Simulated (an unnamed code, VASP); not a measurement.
## Two plane-wave programs on PbS

Contents of POSCAR:

```
PbS
1.0
    0.0667646504      2.9872326819      2.9872326819
    2.9872326819      0.0667646504      2.9872326819
    3.0539973324      3.0539973324      0.0000000001
Pb S
1 1
Direct
    0.0000000000      0.0000000000      0.0000000000
    0.5000000000      0.5000000000      0.5000000000
```

File INCAR.step1:

```
PREC = Accurate
ENCUT = 520
EDIFF = 1E-5
ISMEAR = 0
SIGMA = 0.01
LREAL = F
LASPH = T
NELM = 100
ALGO = Normal
ISIF = 2
LWAVE = T
LCHARG = F
NBANDS = 17
GGA = PE
KPAR = 2
```

The input INCAR.step2:

```
PREC = Accurate
ENCUT = 520
EDIFF = 1E-6
ISMEAR = 0
SIGMA = 0.01
LREAL = F
LASPH = T
NELM = 100
ALGO = Normal
ISIF = 2
LWAVE = F
LCHARG = F
GGA = PE
LHFCALC = T
HFSCREEN = 0.2079
PRECFOCK = Normal
NBANDS = 17
ISTART = 1
KPAR = 2
```

KPOINTS

```
Automatic mesh
0
Gamma
  6 6 6
```

Input for the unnamed code:

```yaml
crystal:
  lattice:
    - [0.0667646504, 2.9872326819, 2.9872326819]
    - [2.9872326819, 0.0667646504, 2.9872326819]
    - [3.0539973324, 3.0539973324, 1.0e-10]
  atoms:
    - { symbol: Pb, position: [0.0, 0.0, 0.0] }
    - { symbol: S, position: [0.5, 0.5, 0.5] }
kpoints:
  mp_grid: { grid: [6, 6, 6] }
  band_path:
    path:
      - [0.0, 0.0, 0.0]
      - [0.5, 0.0, 0.5]
      - [0.625, 0.25, 0.625]
      - [0.375, 0.375, 0.75]
      - [0.5, 0.5, 0.5]
      - [0.5, 0.25, 0.75]
      - [0.0, 0.0, 0.5]
      - [0.0, 0.5, 0.0]
    npoints: 1
hamiltonian:
  xc: hse06
scf:
  occupations: { method: fixed }
  n_extra_bands: 4
output:
  forces: true
  stress: true
  eigenvalues: true
  write_density: true
  write_potential: true
  elf: true
  volumetric_format: npy
```

Change from the starting cell: shear_xy strain +4.5%.

Alike in both runs: task single point; functional HSE06; k mesh 6 × 6 × 6; no spin polarisation.

```csv
,VASP,unnamed code
version,VASP 6.6.1,unnamed code
potentials or method,"VASP PAW PBE potentials, release 64 (Pb_d, S)","plane waves, PAW"
plane-wave cutoff (eV),520,420
occupations,"gaussian, width 0.01 eV",fixed
valence electrons in the cell,20,20
```

```csv
,VASP,unnamed code,unnamed code less VASP
gap on the k mesh at the Fermi level (eV),0.65,0.64,-0.006
pressure (GPa),-0.3,-0.2,+0.11
"traceless stress, the component that is largest in VASP (GPa)",-0.99,-0.98,+0.003
```

The unnamed code's warnings: stress exchange threshold loose, stress scf threshold loose.

Neither program's run includes spin-orbit coupling.

How long it took:

- unnamed code: 267 s of wall time on 4 threads (processor not recorded), started by `dft run input.yaml --threads 4 --pin off --max-ram 3686MiB --backend cpu --events-out ev --progress --plain --runs-dir out`.

Each time is that of a single run on a shared host, so it is rough. A run may also have computed things that aren't shown. The unnamed code was a development build. These times show the scale of the cost.
